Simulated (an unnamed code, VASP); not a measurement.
CsRe3 in VASP and in the unnamed code

```
CELL_PARAMETERS angstrom
4.88541 0.00000 0.00000
0.00000 4.88541 0.00000
0.00000 0.00000 2.98227
ATOMIC_POSITIONS crystal
Cs 0.00000 0.00000 0.00000
Re 0.00000 0.50000 0.50000
Re 0.50000 0.00000 0.50000
Re 0.50000 0.50000 0.00000
```

Alike in both runs: functional PBE; k mesh 10 × 10 × 16; occupations gaussian, width 0.1 eV; no spin polarisation.

The unnamed code relaxed the structure, and its values are those at the end. VASP's run is a single point on that final structure, the one shown.

|  | VASP | unnamed code |
| --- | --- | --- |
| version | VASP 6.6.1 | unnamed code |
| potentials or method | VASP PAW PBE potentials, release 64 (Cs_sv, Re) | scalar-relativistic, plane waves, PAW |
| plane-wave cutoff (eV) | 520 | 420 |
| valence electrons in the cell | 30 | 54 |

The unnamed code gave:

| Item | Value |
| --- | --- |
| gap on the k mesh at the Fermi level (eV) | none |
| pressure (GPa) | 0.0 |

Q: Estimate VASP's values.

A: gap on the k mesh at the Fermi level (eV): none; pressure (GPa): 2.3.

A gap of «none» marks a metal or a gap that the smearing closes. With one functional, cell and mesh, what is left measures potentials, basis and numerics. VASP's potentials hold 30 valence electrons a cell and the unnamed code's 54, so a difference there can come from the potentials and not from the codes.

Spin-orbit coupling is off throughout.

Cost of the runs:

|  | VASP | unnamed code |
| --- | --- | --- |
| wall time | not given | 88 s |
| run on | 1 core | 1 thread |
| processor | Intel Xeon 8259CL | Intel Xeon 6975P-C (Granite Rapids) |
| launch command | `mpirun -np 1 vasp_std > vasp.out` | `dft run input.yaml --threads 1 --pin off --max-ram 2560MiB --backend cpu --events-out ev --progress --plain --runs-dir out` |

Each time is that of a single run on a shared host, so it is rough. The unnamed code's time covers its whole relaxation, of 6 steps. The unnamed code was a development build. These times show the scale of the cost.
